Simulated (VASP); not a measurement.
# WSe2 (P6_3/mmc) in VASP: electric field gradients with PBEsol

Aim: the electric field gradients of WSe2 with PBEsol.

Program: VASP 6.6.1. These are calculated values, not measurements. Logs are shortened: lines on timing, memory, paths and dates and some standing lists are left out, and cuts for length are marked.

**1. The cell of the first run**

The structure is hexagonal, space group P6_3/mmc (No. 194). Conventional cell: a = 3.290 Å, b = 3.290 Å, c = 12.970 Å, α = 90.00°, β = 90.00°, γ = 120.00°. W (site symmetry -6m2) has 6 Se at 2.53 Å and 6 W at 3.29 Å within 3.3 Å. Se (site symmetry 3m) has 3 W at 2.53 Å and 7 Se at 3.29 to 3.35 Å within 3.4 Å.

**2. Electric field gradients, PBEsol, collinear spin**

Input file INCAR:

```
PREC     = Accurate       # precision mode
ENCUT    = 400            # plane-wave cutoff, eV
EDIFF    = 1E-8           # SCF threshold, eV
ISMEAR   = -1             # smearing method
SIGMA    = 0.02           # smearing width, eV
LREAL    = F              # projectors in reciprocal space
LASPH    = T              # aspherical terms in the spheres
NELM     = 200            # most SCF steps
ALGO     = Normal         # electronic algorithm
ISIF     = 2              # what is computed and relaxed
LWAVE    = F              # write WAVECAR
LCHARG   = F              # write CHGCAR
ISPIN    = 2              # spin polarisation
MAGMOM   = 2 2 0 0 0 0    # initial moments
LORBIT   = 11             # projections on sites
LMAXMIX  = 4              # l up to which the mixer works
GGA      = PS             # functional
LEFG     = T            
NBANDS   = 39             # bands
GGA_COMPAT= F
```

Input file KPOINTS:

```
Automatic mesh
0
Gamma
  5 5 2
```

Input file POSCAR:

```
WSe2
1.0
    3.2900000000      0.0000000000      0.0000000000
   -1.6450000000      2.8492235785      0.0000000000
    0.0000000000      0.0000000000     12.9700000000
W Se
2 4
Direct
    0.3333333333      0.6666666667      0.2500000000
    0.6666666667      0.3333333333      0.7500000000
    0.3333333333      0.6666666667      0.6210000000
    0.6666666667      0.3333333333      0.1210000000
    0.3333333333      0.6666666667      0.8790000000
    0.6666666667      0.3333333333      0.3790000000
```

Potentials or basis: VASP PAW PBE potentials, release 64 (W_sv, Se).

On the command line:

```
cat potpaw_PBE.64/W_sv/POTCAR potpaw_PBE.64/Se/POTCAR > POTCAR
mpirun -np 1 vasp_std > vasp.out
```

OUTCAR:

```text
PREC = Accurate
   ENCUT = 400
   EDIFF = 1E-8
   ISMEAR = -1
   LREAL = F
   LASPH = T
   NELM = 200
   ISIF = 2
   ISPIN = 2
   LORBIT = 11
   GGA = PS

 ion  position               nearest neighbor table
   1  0.333  0.667  0.250-   4 2.53   6 2.53   4 2.53   6 2.53   4 2.53   6 2.53
   2  0.667  0.333  0.750-   3 2.53   5 2.53   3 2.53   5 2.53   3 2.53   5 2.53
   3  0.333  0.667  0.621-   2 2.53   2 2.53   2 2.53
   4  0.667  0.333  0.121-   1 2.53   1 2.53   1 2.53
   5  0.333  0.667  0.879-   2 2.53   2 2.53   2 2.53
   6  0.667  0.333  0.379-   1 2.53   1 2.53   1 2.53

  LATTYP: Found a hexagonal cell.
 ALAT       =     3.2900000000
 C/A-ratio  =     3.9422492401

  Lattice vectors:

 A1 = (   3.2900000000,   0.0000000000,   0.0000000000)
 A2 = (  -1.6450000000,   2.8492235785,   0.0000000000)
 A3 = (   0.0000000000,   0.0000000000,  12.9700000000)

Analysis of symmetry for initial positions (statically):
=====================================================================
 Subroutine PRICEL returns:
 Original cell was already a primitive cell.

 Routine SETGRP: Setting up the symmetry group for a
 hexagonal supercell.

 Subroutine GETGRP returns: Found 24 space group operations
 (whereof 12 operations were pure point group operations)
 out of a pool of 24 trial point group operations.

The static configuration has the point symmetry D_3d.
 The point group associated with its full space group is D_6h.

Analysis of symmetry for dynamics (positions and initial velocities):
=====================================================================
 Subroutine PRICEL returns:
 Original cell was already a primitive cell.

 Routine SETGRP: Setting up the symmetry group for a
 hexagonal supercell.

 Subroutine GETGRP returns: Found 24 space group operations
 (whereof 12 operations were pure point group operations)
 out of a pool of 24 trial point group operations.

The dynamic configuration has the point symmetry D_3d.
 The point group associated with its full space group is D_6h.

Analysis of structural, dynamic, and magnetic symmetry:
=====================================================================
 Subroutine PRICEL returns:
 Original cell was already a primitive cell.

 Routine SETGRP: Setting up the symmetry group for a
 hexagonal supercell.

 Subroutine GETGRP returns: Found 24 space group operations
 (whereof 12 operations were pure point group operations)
 out of a pool of 24 trial point group operations.

The overall configuration has the point symmetry D_3d.
 The point group associated with its full space group is D_6h.

 Subroutine INISYM returns: Found 24 space group operations
 (whereof 12 operations are pure point group operations),
 and found     1 'primitive' translations

----------------------------------------------------------------------------------------

                                     Primitive cell

  volume of cell :     121.5801

  direct lattice vectors                    reciprocal lattice vectors
     3.290000000  0.000000000  0.000000000     0.303951368  0.175486404  0.000000000
    -1.645000000  2.849223579  0.000000000     0.000000000  0.350972808  0.000000000
     0.000000000  0.000000000 12.970000000     0.000000000  0.000000000  0.077101002

  length of vectors
     3.290000000  3.290000000 12.970000000     0.350972808  0.350972808  0.077101002

  position of ions in fractional coordinates (direct lattice)
     0.333333333  0.666666667  0.250000000
     0.666666667  0.333333333  0.750000000
     0.333333333  0.666666667  0.621000000
     0.666666667  0.333333333  0.121000000
     0.333333333  0.666666667  0.879000000
     0.666666667  0.333333333  0.379000000

  ion indices of the primitive-cell ions
   primitive index   ion index
                 1           1
                 2           2
[... 86 lines left out ...]
   GGA     = PS    functional components
   LHFCALC =     F    Hartree Fock is set to
   AEXX    =    0.0000 exact exchange contribution
   IVDW    =     0    specifies the selected vdW correction
   LEPSILON=     F    determine dielectric tensor
   LRPA    =     F    only Hartree local field effects (RPA)
 spin polarized calculation
  energy-cutoff  :      400.00
  volume of cell :      121.58
 maximum number of plane-waves:      2263
 NGX is ok and might be reduce to    24

 number of electron      51.9999992 magnetization       0.0000066

 Free energy of the ion-electron system (eV)
  ---------------------------------------------------
  ext. energy  EPLUGINS =         0.00000000
  ---------------------------------------------------
  free energy    TOTEN  =       -46.54072760 eV

  energy without entropy =      -46.54072760  energy(sigma->0) =      -46.54072760

 E-fermi :   6.5961     XC(G=0): -10.9107

 val. band max:        6.1339658507   @ k =   0.0000   0.0000   0.0000
 cond. band min:       7.0878098652   @ k =   0.2000   0.2000   0.0000
 fundamental gap:      0.9538440145
 Fermi energy:         6.5961024443

 spin component 1

 k-point     1 :       0.0000    0.0000    0.0000
  band No.  band energies     occupation
      1     -68.1610      1.00000
      2     -68.1610      1.00000
      3     -32.4078      1.00000
      4     -32.4078      1.00000
      5     -32.2779      1.00000
      6     -32.2779      1.00000
[... 399 lines left out ...]
     37      13.3261      0.00000
     38      13.3261      0.00000
 Fermi energy:         6.5961024443

 spin component 2

 k-point     1 :       0.0000    0.0000    0.0000
  band No.  band energies     occupation
      1     -68.1610      1.00000
      2     -68.1610      1.00000
      3     -32.4078      1.00000
      4     -32.4078      1.00000
      5     -32.2779      1.00000
      6     -32.2779      1.00000
[... 399 lines left out ...]
     37      13.3261      0.00000
     38      13.3261      0.00000
 [bands above 38 left out]

------------------------ aborting loop because EDIFF is reached ----------------------------------------

  FORCE on cell =-STRESS in cart. coord.  units (eV):
  Direction    XX          YY          ZZ          XY          YZ          ZX
  --------------------------------------------------------------------------------------
  -------------------------------------------------------------------------------------
  Total       -0.9393591     -0.9393591     -0.0913562      0.0000000      0.0000000      0.0000000
  in kB      -12.3788363    -12.3788363     -1.2038889      0.0000000      0.0000000      0.0000000
  external PRESSURE =      -8.6538538 kB  Pullay stress =       0.0000000 kB

 VOLUME and BASIS-vectors are now :
 -----------------------------------------------------------------------------
  energy-cutoff  :      400.00
  volume of cell :      121.58
      direct lattice vectors                 reciprocal lattice vectors
     3.290000000  0.000000000  0.000000000     0.303951368  0.175486404  0.000000000
    -1.645000000  2.849223579  0.000000000     0.000000000  0.350972808  0.000000000
     0.000000000  0.000000000 12.970000000     0.000000000  0.000000000  0.077101002

 POSITION                                       TOTAL-FORCE (eV/Angst)
 -----------------------------------------------------------------------------------
     -0.00000      1.89948      3.24250        -0.000000      0.000000      0.000000
      1.64500      0.94974      9.72750         0.000000     -0.000000      0.000000
     -0.00000      1.89948      8.05437        -0.000000     -0.000000      0.074940
      1.64500      0.94974      1.56937         0.000000      0.000000      0.074940
     -0.00000      1.89948     11.40063        -0.000000      0.000000     -0.074940
      1.64500      0.94974      4.91563         0.000000      0.000000     -0.074940
 -----------------------------------------------------------------------------------
    total drift:                               -0.000000      0.000000     -0.000000

  FREE ENERGIE OF THE ION-ELECTRON SYSTEM (eV)
  ---------------------------------------------------
  free  energy   TOTEN  =       -46.5407275991 eV

  energy  without entropy=      -46.5407275991  energy(sigma->0) =      -46.54072760

 Electric field gradients (V/A^2)
---------------------------------------------------------------------
 ion       V_xx      V_yy      V_zz      V_xy      V_xz      V_yz
---------------------------------------------------------------------
   1      75.022    75.023  -150.046     0.001     0.000    -0.000
   2      75.022    75.023  -150.046     0.001    -0.000     0.000
   3      36.806    36.806   -73.612    -0.000     0.000    -0.000
   4      36.806    36.806   -73.612    -0.000    -0.000     0.000
   5      36.806    36.806   -73.612    -0.000    -0.000     0.000
   6      36.806    36.806   -73.612    -0.000     0.000    -0.000
---------------------------------------------------------------------

 Electric field gradients after diagonalization (V/A^2)
 (convention: |V_zz| > |V_xx| > |V_yy|)
----------------------------------------------------------------------
 ion       V_xx      V_yy      V_zz     asymmetry (V_yy - V_xx)/ V_zz
----------------------------------------------------------------------
   1      75.024    75.022  -150.046       0.000
   2      75.024    75.022  -150.046       0.000
   3      36.806    36.806   -73.612       0.000
   4      36.806    36.806   -73.612       0.000
   5      36.806    36.806   -73.612       0.000
   6      36.806    36.806   -73.612       0.000
----------------------------------------------------------------------

           NMR quadrupolar parameters

 Cq : quadrupolar parameter    Cq=e*Q*V_zz/h
 eta: asymmetry parameters     (V_yy - V_xx)/ V_zz
 Q  : nuclear electric quadrupole moment in mb (millibarn)
----------------------------------------------------------------------
 ion       Cq(MHz)       eta       Q (mb)
----------------------------------------------------------------------
   1      -0.363       0.000       1.000
   2      -0.363       0.000       1.000
   3      -0.178       0.000       1.000
   4      -0.178       0.000       1.000
   5      -0.178       0.000       1.000
   6      -0.178       0.000       1.000
----------------------------------------------------------------------

 total charge

# of ion       s       p       d       tot
------------------------------------------
    1        2.313   6.281   3.392  11.985
    2        2.313   6.281   3.392  11.985
    3        1.476   2.342   0.071   3.890
    4        1.476   2.342   0.071   3.890
    5        1.476   2.342   0.071   3.890
    6        1.476   2.342   0.071   3.890
--------------------------------------------------
tot         10.531  21.928   7.070  39.530

 magnetization (x)

# of ion       s       p       d       tot
------------------------------------------
    1       -0.000  -0.000  -0.000  -0.000
    2       -0.000  -0.000  -0.000  -0.000
    3       -0.000   0.000  -0.000   0.000
    4       -0.000   0.000  -0.000   0.000
    5       -0.000   0.000  -0.000   0.000
    6       -0.000   0.000  -0.000   0.000
--------------------------------------------------
tot         -0.000   0.000  -0.000  -0.000
```

Run time: 3.4 min. Hardware: 1 thread of Oxide Virtual Turin-like, shared host; peak memory 0.24 GiB.

What came out:

```yaml
Free_energy: -46.5407 eV
Pressure: -0.9 GPa
Largest_force: 0.075 eV/Å
Band_gap_on_the_k_mesh: 0.95 eV (least direct gap 1.98 eV)
Net_moment: 0.00 μB per cell
Largest_electric_field_gradient_by_atom: W -150.0; Se -73.6 V/Å²
Valence_electrons_inside_the_program's_atomic_spheres: W 11.98; Se 3.89
```

Forces on the atoms (eV/Å):
```
W    0.000  0.000  0.000
W    0.000  0.000  0.000
Se   0.000  0.000  0.075
Se   0.000  0.000  0.075
Se   0.000  0.000 -0.075
Se   0.000  0.000 -0.075
```

Levels at points of the mesh, in eV from the valence-band top:
Spin up:
```tsv
k point	band 24	band 25	band 26	band 27	band 28	band 29
(0.00, 0.00, 0.00)	-1.13	-1.05	0.00	2.64	2.64	2.69
(0.00, 0.00, 0.50)	-1.53	-0.22	-0.22	2.64	2.64	2.64
```
Spin down:
| k point | band 23 | band 24 | band 25 | band 26 | band 27 | band 28 | band 29 | band 30 |
| --- | --- | --- | --- | --- | --- | --- | --- | --- |
| (0.00, 0.00, 0.00) | -1.50 | -1.13 | -1.05 | 0.00 | 2.64 | 2.64 | 2.69 | 2.69 |
| (0.00, 0.00, 0.50) | -1.53 | -1.53 | -0.22 | -0.22 | 2.64 | 2.64 | 2.64 | 2.64 |

Electric field gradients, principal values (V/Å²):
| atom | least | middle | greatest (by size) |
| --- | --- | --- | --- |
| 1 W | 75.022 | 75.024 | -150.046 |
| 2 W | 75.022 | 75.024 | -150.046 |
| 3 Se | 36.806 | 36.806 | -73.612 |
| 4 Se | 36.806 | 36.806 | -73.612 |
| 5 Se | 36.806 | 36.806 | -73.612 |
| 6 Se | 36.806 | 36.806 | -73.612 |

Caveat: the k points lie up to 0.44 Å⁻¹ apart; without QUAD_EFG the Cq values of the log hold for a quadrupole moment of 1 mb, not for the nuclei; the PAW data sets were made with another functional, which shifts forces and pressure a little; spin-orbit coupling is left out, which moves the levels of the heavy elements; this functional lacks dispersion, which binds layers or chains, so the pressure and a relaxed spacing across them are unreliable. A k mesh can miss the band edges.
